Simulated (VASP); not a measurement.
Crystal: TePb.

```
Pb Te
1.0
     4.00229    0.00000    0.00000
     0.00000    4.00229    0.00000
     0.00000    0.00000    4.00229
Pb Te
1 1
Direct
  0.00000 0.00000 0.00000
  0.50000 0.50000 0.50000
```

- Program: VASP 6.6.1
- Task: relaxation of cell and atoms
- Functional: PBEsol
- Potentials or basis: VASP PAW PBE potentials, release 64 (Pb_d, Te)
- Cutoff: 600 eV
- k mesh: 7 × 7 × 7
- Occupations: fermi-dirac, width 0.05 eV
- Spin: no spin polarisation

At the start: pressure -2.7 GPa; volume 32.05 Å³/atom.

How do energy, volume and symmetry change on relaxing?

Over 3 steps the energy falls by 18.1 meV/atom and the volume is 29.99 Å³/atom (-6.4 %); space group Pm-3m (No. 221, to 0.1 Å) before and after.

The path:
```
step  energy change (eV)  largest force (eV/Å)  pressure (GPa)  volume (Å³)
   1              0.0000                0.0000           -2.66        64.11
   2             -0.0350                0.0000            0.56        59.30
   3             -0.0362                0.0000            0.01        59.99
```

Final structure:
```yaml
crystal:
  lattice:
    - [3.91464, 0.00000, 0.00000]
    - [0.00000, 3.91464, 0.00000]
    - [0.00000, 0.00000, 3.91464]
  atoms:
    - { symbol: Pb, position: [0.00000, 0.00000, 0.00000] }
    - { symbol: Te, position: [0.50000, 0.50000, 0.50000] }
```

Caveat: the PAW data sets were made with another functional, which shifts forces and pressure a little.

Time and hardware: the PBEsol cell relaxation behind this (2 atoms in its input) took 18 s on one MPI rank of Intel Xeon 6975P-C (Granite Rapids). Command: `mpirun -np 1 vasp_std > vasp.out`. The host was shared, so the time is rough.
